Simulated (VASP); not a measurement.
LiBr: single point with PBEsol

Crystal: LiBr.

```
Li Br
1.0
     0.00000    2.83210    2.83210
     2.83210    0.00000    2.83210
     2.83210    2.83210    0.00000
Li Br
1 1
Direct
  0.00000 0.00000 0.00000
  0.50000 0.50000 0.50000
```

| Property | Result |
| --- | --- |
| Program | VASP 6.6.1 |
| Task | single point |
| Functional | PBEsol |
| Potentials or basis | VASP PAW PBE potentials, release 64 (Li_sv, Br) |
| Cutoff | 750 eV |
| k mesh | 6 × 6 × 6 |
| Occupations | gaussian, width 0.1 eV |
| Spin | no spin polarisation |
| Dipole correction | no |
| Further INCAR settings | ALGO = Normal; EDIFF = 1e-06; NBANDS = 12 |

* Pressure: -2.9 GPa
* Band gap on the k mesh: 4.42 eV, direct

Levels at points of the mesh, in eV from the valence-band top:
```
           k point  band 1  band 2  band 3  band 4  band 5  band 6  band 7  band 8  band 9  band 10
(0.00, 0.00, 0.00)  -43.82  -13.18    0.00    0.00    0.00    4.42   10.31   10.31   10.31    11.79
(0.50, 0.00, 0.00)  -43.82  -12.81   -2.57   -0.23   -0.23    5.42    8.00    8.00   10.83    13.46
(0.50, 0.50, 0.00)  -43.82  -12.66   -2.55   -0.99   -0.99    6.03    7.07   10.80   11.79    11.79
```

Run time: 14 s on 1 thread of Intel(R) Xeon(R) Platinum 8259CL CPU @ 2.50GHz (Skylake/Cascade Lake), with other jobs on the host, peak memory 0.21 GiB.

Caveat: the PAW data sets were made with another functional, which shifts forces and pressure a little.
